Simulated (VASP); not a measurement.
# InSb in VASP: notebook

InSb is run at these levels: PBE+D3(BJ); tasks: single point.

Everything below comes from runs of VASP 6.6.1. Logs are shortened: lines on timing, memory, paths and dates and some standing lists are left out, and cuts for length are marked.

**1. The cell of the first run**

The cell holds a slab with vacuum, 4 atoms: a = 4.645 Å, b = 4.645 Å, c = 19.049 Å, α = 90.00°, β = 90.00°, γ = 120.00°.

**2. Single point, PBE+D3(BJ) (layers slid over each other)**

INCAR

```
SYSTEM = InSb
ALGO     = Normal         ! electronic algorithm
DIPOL    = 0.5 0.5 0.382
EDIFF    = 1E-6           ! SCF threshold, eV
ENCUT    = 400            ! plane-wave cutoff, eV
GGA      = PE             ! functional
GGA_COMPAT= .FALSE.      
IDIPOL   = 3            
ISIF     = 2              ! what is computed and relaxed
ISMEAR   = 0              ! smearing method
IVDW     = 12             ! dispersion correction
LASPH    = .TRUE.         ! aspherical terms in the spheres
LCHARG   = .FALSE.        ! write CHGCAR
LDIPOL   = .TRUE.       
LREAL    = .FALSE.        ! projectors in reciprocal space
LWAVE    = .FALSE.        ! write WAVECAR
NBANDS   = 26             ! bands
NELM     = 120            ! most SCF steps
NELMDL   = -8           
PREC     = Accurate       ! precision mode
SIGMA    = 0.05           ! smearing width, eV
```

KPOINTS

```
k-points
0
G
  6 6 1
  0 0 0
```

POSCAR

```
InSb
1.0
    4.6453220799      0.0000000000      0.0000000000
   -2.3226610400      4.0229669299      0.0000000000
    0.0000000000      0.0000000000     19.0491156800
In Sb
2 2
Direct
    0.3333333333      0.6666666667      0.2768925303
    1.3333333333     -0.3333333333      0.5285870404
    0.6666666667      0.3333333333      0.2362314385
    1.0000000000      0.0000000000      0.4879259487
```

Potentials or basis: VASP PAW PBE potentials, release 64 (In_d, Sb).

Launch:

```
> cat potpaw_PBE.64/In_d/POTCAR potpaw_PBE.64/Sb/POTCAR > POTCAR
> mpirun -np 1 vasp_std > vasp.out
```

OUTCAR:

```text
SYSTEM = InSb
   EDIFF = 1E-6
   ENCUT = 400
   GGA = PE
   ISIF = 2
   ISMEAR = 0
   IVDW = 12
   LASPH = .TRUE.
   LREAL = .FALSE.
   NELM = 120
   NELMDL = -8
   PREC = Accurate
 IVDW          = 12

 ion  position               nearest neighbor table
   1  0.333  0.667  0.277-   3 2.79   3 2.79   3 2.79
   2  0.333  0.667  0.529-   4 2.79   4 2.79   4 2.79
   3  0.667  0.333  0.236-   1 2.79   1 2.79   1 2.79
   4  0.000  0.000  0.488-   2 2.79   2 2.79   2 2.79

  LATTYP: Found a hexagonal cell.
 ALAT       =     4.6453220799
 C/A-ratio  =     4.1007093485

  Lattice vectors:

 A1 = (   4.6453220799,   0.0000000000,   0.0000000000)
 A2 = (  -2.3226610400,   4.0229669299,   0.0000000000)
 A3 = (   0.0000000000,   0.0000000000,  19.0491156800)

Analysis of symmetry for initial positions (statically):
=====================================================================
 Subroutine PRICEL returns:
 Original cell was already a primitive cell.

 Routine SETGRP: Setting up the symmetry group for a
 hexagonal supercell.

 Subroutine GETGRP returns: Found  6 space group operations
 (whereof  6 operations were pure point group operations)
 out of a pool of 24 trial point group operations.

The static configuration has the point symmetry C_3v.

Analysis of symmetry for dynamics (positions and initial velocities):
=====================================================================
 Subroutine PRICEL returns:
 Original cell was already a primitive cell.

 Routine SETGRP: Setting up the symmetry group for a
 hexagonal supercell.

 Subroutine GETGRP returns: Found  6 space group operations
 (whereof  6 operations were pure point group operations)
 out of a pool of 24 trial point group operations.

The dynamic configuration has the point symmetry C_3v.

 Subroutine INISYM returns: Found  6 space group operations
 (whereof  6 operations are pure point group operations),
 and found     1 'primitive' translations

----------------------------------------------------------------------------------------

                                     Primitive cell

  volume of cell :     355.9894

  direct lattice vectors                    reciprocal lattice vectors
     4.645322080  0.000000000  0.000000000     0.215270326  0.124286381  0.000000000
[... 68 lines left out ...]
   LSORBIT =      F    spin-orbit coupling
   LASPH  =      T    aspherical Exc in radial PAW
   ENCUT  =  400.0 eV  29.40 Ry    5.42 a.u.   7.58  7.58 31.06*2*pi/ulx,y,z
   NELM   =    120;   NELMIN=  2; NELMDL= -8     # of ELM steps
   EDIFF  = 0.1E-05   stopping-criterion for ELM
   LREAL  =      F    real-space projection
[... 7 lines left out ...]
   TEBEG  =    0.0;   TEEND  =   0.0 temperature during run
   PSTRESS=    0.0 pullay stress
   NELECT =      36.0000    total number of electrons
   NUPDOWN=      -1.0000    fix difference up-down
   EMIN   =  10.00;   EMAX   =-10.00  energy-range for DOS
   EFERMI =   0.00;   METHOD = LEGACY
   ISMEAR =     0;   SIGMA  =   0.05  broadening in eV -4-tet -1-fermi 0-gaus
   EFERMI_NEDOS =   21; number of points for ismear=-14 and -15
   IALGO  =     38    algorithm
   IMIX   =      4    mixing-type and parameters
     AMIX     =   0.40;   BMIX     =  1.00
     AMIX_MAG =   1.60;   BMIX_MAG =  1.00
  volume/ion in A,a.u.               =      89.00       600.58
  Fermi-wavevector in a.u.,A,eV,Ry     =   0.762717  1.441326  7.915011  0.581737
  Thomas-Fermi vector in A             =   1.862240
   LORBIT       =      0    0 simple, 1 ext, 2 COOP (PROOUT), +10 PAW based schemes
   GGA     = PE    functional components
   LHFCALC =     F    Hartree Fock is set to
   AEXX    =    0.0000 exact exchange contribution
   IVDW    =    12    specifies the selected vdW correction
   LEPSILON=     F    determine dielectric tensor
   LRPA    =     F    only Hartree local field effects (RPA)
 non-spin polarized calculation
 Gauss-broadening in eV      SIGMA  =   0.05
  energy-cutoff  :      400.00
  volume of cell :      355.99
 maximum number of plane-waves:      6493
   NGX = 15   NGY = 15   NGZ = 63

 number of electron      36.0000020 magnetization

 dipolmoment           0.000000      0.000000     -0.128772 electrons x Angstroem

 Free energy of the ion-electron system (eV)
  ---------------------------------------------------
  ext. energy  EPLUGINS =         0.00000000
  ---------------------------------------------------
  free energy    TOTEN  =       -12.41023624 eV

  energy without entropy =      -12.41015334  energy(sigma->0) =      -12.41019479

 E-fermi :  -0.8125     XC(G=0):  -4.1942

 val. band max:       -0.9072682124   @ k =   0.0000   0.0000   0.0000
 cond. band min:      -0.7261741720   @ k =   0.0000   0.0000   0.0000
 fundamental gap:      0.1810940404
 Fermi energy:        -0.8124643181

 k-point     1 :       0.0000    0.0000    0.0000
  band No.  band energies     occupation
      1     -15.6993      2.00000
      2     -15.6352      2.00000
      3     -15.6352      2.00000
      4     -15.5604      2.00000
      5     -15.5604      2.00000
      6     -15.1325      2.00000
[... 192 lines left out ...]
     25       4.4912      0.00000
     26       4.7622      0.00000

------------------------ aborting loop because EDIFF is reached ----------------------------------------

 vacuum level on the upper side and lower side of the slab       (xc-potential included)        -0.612         0.594

 Edisp (eV)   -0.75427

 E8    (eV) :    -0.3723

  FORCE on cell =-STRESS in cart. coord.  units (eV):
  Direction    XX          YY          ZZ          XY          YZ          ZX
  --------------------------------------------------------------------------------------
  -------------------------------------------------------------------------------------
  Total      -0.16312    -0.16312    -0.75932     0.00000     0.00000     0.00000
  in kB      -0.73415    -0.73415    -3.41744     0.00000     0.00000     0.00000
  external pressure =       -1.63 kB  Pullay stress =        0.00 kB

 VOLUME and BASIS-vectors are now :
 -----------------------------------------------------------------------------
  energy-cutoff  :      400.00
  volume of cell :      355.99
      direct lattice vectors                 reciprocal lattice vectors
     4.645322080  0.000000000  0.000000000     0.215270326  0.124286381  0.000000000
    -2.322661040  4.022966930  0.000000000     0.000000000  0.248572762  0.000000000
     0.000000000  0.000000000 19.049115680     0.000000000  0.000000000  0.052495875

 POSITION                                       TOTAL-FORCE (eV/Angst)
 -----------------------------------------------------------------------------------
     -0.00000      2.68198      5.27456         0.000000      0.000000      0.146133
     -0.00000      2.68198     10.06912        -0.000000      0.000000     -0.005175
      2.32266      1.34099      4.50000         0.000000     -0.000000      0.026137
      0.00000      0.00000      9.29456        -0.000000      0.000000     -0.167095
 -----------------------------------------------------------------------------------
    total drift:                                0.000000      0.000000     -0.000659

  FREE ENERGIE OF THE ION-ELECTRON SYSTEM (eV)
  ---------------------------------------------------
  free  energy   TOTEN  =       -13.1645034114 eV

  energy  without entropy=      -13.1644205129  energy(sigma->0) =      -13.16446196

 vacuum level on the upper side and lower side of the slab         2.942         4.187
```

OSZICAR:

```text
N       E                     dE             d eps       ncg     rms          rms(c)
DAV:   1     0.235332974309E+03    0.23533E+03   -0.12452E+04   396   0.900E+02
DAV:   2     0.552491737106E+01   -0.22981E+03   -0.22703E+03   424   0.258E+02
DAV:   3    -0.122292824495E+02   -0.17754E+02   -0.17692E+02   430   0.989E+01
[... 16 lines left out ...]
DAV:  20    -0.124101943395E+02   -0.87184E-04   -0.34678E-06   320   0.721E-03    0.370E-03
DAV:  21    -0.124102171743E+02   -0.22835E-04   -0.48079E-07   342   0.329E-03    0.105E-03
DAV:  22    -0.124102335090E+02   -0.16335E-04   -0.79658E-07   310   0.302E-03    0.104E-03
DAV:  23    -0.124102354523E+02   -0.19433E-05   -0.89447E-08   302   0.172E-03    0.266E-04
DAV:  24    -0.124102362362E+02   -0.78386E-06   -0.87885E-08   276   0.919E-04
   1 F= -.13164503E+02 E0= -.13164462E+02  d E =-.828985E-04
```

stdout:

```text
POSCAR found type information on POSCAR InSb
 POSCAR found :  2 types and       4 ions
 scaLAPACK will be used
 LDA part: xc-table for (Slater+PW92), standard interpolation
 POSCAR, INCAR and KPOINTS ok, starting setup
 FFT: planning ... GRIDC
 FFT: planning ... GRID_SOFT
 FFT: planning ... GRID
 WAVECAR not read
 entering main loop
```

It took 1.8 min on 1 thread of Intel Xeon 8481C, shared host; peak memory 0.34 GiB.

Results:

* Free energy: -13.1645 eV
* Largest force: 0.167 eV/Å
* Band gap on the k mesh: 0.18 eV
* Dispersion energy per atom: -0.189 eV

Forces on the atoms (eV/Å):
```
In   0.000  0.000  0.146
In   0.000  0.000 -0.005
Sb   0.000  0.000  0.026
Sb   0.000  0.000 -0.167
```

Caveat: the cell differs from its parent crystal (layers slid over each other); semilocal functionals underestimate gaps, and a narrow one can read as zero; spin-orbit coupling is left out, which moves the levels of the heavy elements.

**3. Single point, PBE+D3(BJ)**

Changes to INCAR since step 2:

```diff
@@ -2,3 +2,3 @@
 ALGO     = Normal         ! electronic algorithm
-DIPOL    = 0.5 0.5 0.382
+DIPOL    = 0.5 0.5 0.376
 EDIFF    = 1E-6           ! SCF threshold, eV
```

KPOINTS is that of step 2.

POSCAR

```
InSb
1.0
    4.6453220799      0.0000000000      0.0000000000
   -2.3226610400      4.0229669299      0.0000000000
    0.0000000000      0.0000000000     19.0491156800
In Sb
2 2
Direct
    0.3333333333      0.6666666667      0.2768925303
    0.6666666667      0.3333333333      0.5154630716
    0.6666666667      0.3333333333      0.2362314385
    0.3333333333      0.6666666667      0.4748019799
```

Potentials or basis: VASP PAW PBE potentials, release 64 (In_d, Sb).

Launch:

```
> cat potpaw_PBE.64/In_d/POTCAR potpaw_PBE.64/Sb/POTCAR > POTCAR
> mpirun -np 1 vasp_std > vasp.out
```

It took 98 s on 1 thread of Intel Xeon (Emerald Rapids), shared host; peak memory 0.34 GiB.

It converged, with:

```yaml
Free_energy: -13.2580 eV
Largest_force: 0.334 eV/Å
Band_gap_on_the_k_mesh: 0.02 eV
Dispersion_energy_per_atom: -0.195 eV
```

Forces on the atoms (eV/Å):
```
In   0.000  0.000  0.334
In   0.000  0.000 -0.121
Sb   0.000  0.000 -0.084
Sb   0.000  0.000 -0.129
```

Levels at points of the mesh, in eV from the valence-band top:
| k point | band 16 | band 17 | band 18 | band 19 | band 20 | band 21 |
| --- | --- | --- | --- | --- | --- | --- |
| (0.00, 0.00, 0.00) | -0.85 | 0.00 | 0.00 | 0.02 | 0.74 | 1.90 |
| (0.50, 0.00, 0.00) | -1.65 | -1.16 | -0.38 | 0.25 | 1.50 | 1.57 |

Caveat: the smearing spreads over this small gap; semilocal functionals underestimate gaps, and a narrow one can read as zero; spin-orbit coupling is left out, which moves the levels of the heavy elements.

**4. Single point, PBE+D3(BJ)**

INCAR

```
PREC = Accurate
ENCUT = 400
EDIFF = 1E-6
ISMEAR = 0
SIGMA = 0.05
LREAL = F
LASPH = T
NELM = 120
ALGO = Normal
ISIF = 2
LWAVE = F
LCHARG = T
LDIPOL = T
IDIPOL = 3
DIPOL = 0.5 0.5 0.382
GGA = PE
IVDW = 12
LELF = T
LVHAR = T
LVACPOTAV = T
NBANDS = 26
GGA_COMPAT = F
NELMDL = -8
```

KPOINTS

```
regular mesh
0
Gamma
  6 6 1
```

POSCAR

```
InSb
1.0
    4.6453220799      0.0000000000      0.0000000000
   -2.3226610400      4.0229669299      0.0000000000
    0.0000000000      0.0000000000     19.0491156800
In Sb
2 2
Direct
    0.3333333333      0.6666666667      0.2768925303
    0.6666666667      0.3333333333      0.5285870404
    0.6666666667      0.3333333333      0.2362314385
    0.3333333333      0.6666666667      0.4879259487
```

Launch:

```
> cat potpaw_PBE.64/In_d/POTCAR potpaw_PBE.64/Sb/POTCAR > POTCAR
> mpirun -np 1 vasp_std > vasp.out
```

Run time: 2.4 min. Hardware: 1 thread of Intel Xeon 8481C, shared host; peak memory 0.34 GiB.

Results (log left out):

* Free energy: -13.1992 eV
* Largest force: 0.271 eV/Å
* Band gap on the k mesh: 0.03 eV
* Dispersion energy per atom: -0.188 eV

Forces on the atoms (eV/Å):
```
In   0.000  0.000  0.271
In   0.000  0.000 -0.102
Sb   0.000  0.000 -0.050
Sb   0.000  0.000 -0.119
```

Levels at points of the mesh, in eV from the valence-band top:
```tsv
k point	band 16	band 17	band 18	band 19	band 20	band 21
(0.00, 0.00, 0.00)	-0.78	0.00	0.00	0.03	0.74	1.95
(0.50, 0.00, 0.00)	-1.50	-1.16	-0.42	0.35	1.48	1.56
```

Caveat: semilocal functionals underestimate gaps, and a narrow one can read as zero; spin-orbit coupling is left out, which moves the levels of the heavy elements.

**5. Single point, PBE+D3(BJ) (layers slid over each other)**

INCAR

```
SYSTEM = InSb
PREC = Accurate ; ENCUT = 400
EDIFF = 1E-6 ; ISMEAR = 0
SIGMA = 0.05 ; LREAL = .FALSE.
LASPH = .TRUE. ; NELM = 120
ALGO = Normal ; ISIF = 2
LWAVE = .FALSE. ; LCHARG = .FALSE.
LDIPOL = .TRUE. ; IDIPOL = 3
DIPOL = 0.5 0.5 0.369 ; GGA = PE
IVDW = 12 ; NBANDS = 26
GGA_COMPAT = .FALSE. ; NELMDL = -8
```

KPOINTS

```
regular mesh
0
G
  6 6 1
  0 0 0
```

POSCAR

```
InSb
1.0
    4.6453220799      0.0000000000      0.0000000000
   -2.3226610400      4.0229669299      0.0000000000
    0.0000000000      0.0000000000     19.0491156800
In Sb
2 2
Direct
    0.3333333333      0.6666666667      0.2768925303
    1.0000000000      0.0000000000      0.5012891853
    0.6666666667      0.3333333333      0.2362314385
    0.6666666667      0.3333333333      0.4606280936
```

Launch:

```
> cat potpaw_PBE.64/In_d/POTCAR potpaw_PBE.64/Sb/POTCAR > POTCAR
> mpirun -np 1 vasp_std > vasp.out
```

It took 80 s on 1 thread of Intel Xeon (Emerald Rapids), shared host; peak memory 0.34 GiB.

It converged, with:

| Quantity | Value |
| --- | --- |
| Free energy | -13.1687 eV |
| Largest force | 0.185 eV/Å |
| Band gap on the k mesh | 0.14 eV (least direct gap 0.53 eV) |
| Dispersion energy per atom | -0.205 eV |

Forces on the atoms (eV/Å):
```
In   0.000  0.000  0.142
In   0.000  0.000  0.157
Sb   0.000  0.000 -0.114
Sb   0.000  0.000 -0.185
```

Levels at points of the mesh, in eV from the valence-band top:
```
           k point  band 15  band 16  band 17  band 18  band 19  band 20  band 21  band 22
(0.00, 0.00, 0.00)    -0.68    -0.68    -0.39    -0.39     0.14     0.32     2.24     3.36
(0.50, 0.00, 0.00)    -1.86    -1.58    -1.53    -0.67     0.44     1.09     1.65     2.14
```

Caveat: the cell differs from its parent crystal (layers slid over each other); semilocal functionals underestimate gaps, and a narrow one can read as zero; spin-orbit coupling is left out, which moves the levels of the heavy elements.

**6. Single point, PBE+D3(BJ) (layers slid over each other)**

INCAR

```
ALGO     = Normal         # electronic algorithm
DIPOL    = 0.5 0.5 0.376
EDIFF    = 1E-6           # SCF threshold, eV
ENCUT    = 400            # plane-wave cutoff, eV
GGA      = PE             # functional
GGA_COMPAT= F            
IDIPOL   = 3            
ISIF     = 2              # what is computed and relaxed
ISMEAR   = 0              # smearing method
IVDW     = 12             # dispersion correction
LASPH    = T              # aspherical terms in the spheres
LCHARG   = F              # write CHGCAR
LDIPOL   = T            
LREAL    = F              # projectors in reciprocal space
LWAVE    = F              # write WAVECAR
NBANDS   = 26             # bands
NELM     = 120            # most SCF steps
NELMDL   = -8           
PREC     = Accurate       # precision mode
SIGMA    = 0.05           # smearing width, eV
```

KPOINTS

```
k-points
0
Gamma
  6 6 1
```

POSCAR

```
InSb
1.0
    4.6453220799      0.0000000000      0.0000000000
   -2.3226610400      4.0229669299      0.0000000000
    0.0000000000      0.0000000000     19.0491156800
In Sb
2 2
Direct
    0.3333333333      0.6666666667      0.2768925303
    1.0000000000      0.0000000000      0.5154630716
    0.6666666667      0.3333333333      0.2362314385
    0.6666666667      0.3333333333      0.4748019799
```

Potentials or basis: VASP PAW PBE potentials, release 64 (In_d, Sb).

Launch:

```
> cat potpaw_PBE.64/In_d/POTCAR potpaw_PBE.64/Sb/POTCAR > POTCAR
> mpirun -np 1 vasp_std > vasp.out
```

It took 1.9 min on 1 thread of Intel Xeon 8481C, shared host; peak memory 0.34 GiB.

It converged, with:

```
Free energy                : -13.1542 eV
Largest force              : 0.169 eV/Å
Band gap on the k mesh     : 0.20 eV (least direct gap 0.42 eV)
Dispersion energy per atom : -0.196 eV
```

Forces on the atoms (eV/Å):
```
In   0.000  0.000  0.125
In   0.000  0.000  0.092
Sb   0.000  0.000 -0.047
Sb   0.000  0.000 -0.169
```

Levels at points of the mesh, in eV from the valence-band top:
```csv
k point,band 14,band 15,band 16,band 17,band 18,band 19,band 20,band 21,band 22,band 23
"(0.00, 0.00, 0.00)",-2.27,-0.58,-0.58,-0.22,-0.22,0.20,0.51,2.27,3.49,3.50
"(0.50, 0.00, 0.00)",-5.20,-1.75,-1.38,-1.35,-0.59,0.57,1.21,1.73,2.23,4.74
```

Caveat: the cell differs from its parent crystal (layers slid over each other); semilocal functionals underestimate gaps, and a narrow one can read as zero; spin-orbit coupling is left out, which moves the levels of the heavy elements.

**7. Summary**

| cell | gap on the mesh (eV) | largest force (eV/Å) |
| --- | --- | --- |
| as given, atomic positions A | 0.18 | 0.17 |
| as given, atomic positions B | 0.02 | 0.33 |
| as given, atomic positions C | 0.03 | 0.27 |
| as given, atomic positions D | 0.14 | 0.18 |
| as given, atomic positions E | 0.20 | 0.17 |

Alike in all rows: task single point; level PBE+D3(BJ); potentials or basis VASP PAW PBE potentials, release 64 (In_d, Sb); no spin polarisation; k mesh 6 × 6 × 1; cutoff (eV) 400; smearing gaussian 0.05 eV.

Caveats: semilocal functionals underestimate gaps, and a narrow one can read as zero; spin-orbit coupling is left out, which moves the levels of the heavy elements; the smearing spreads over this small gap (at least some runs).

Absolute energies hang on the potentials; compare differences alone.

The gap in the log of VASP goes by the Fermi energy; the results here count the filled bands.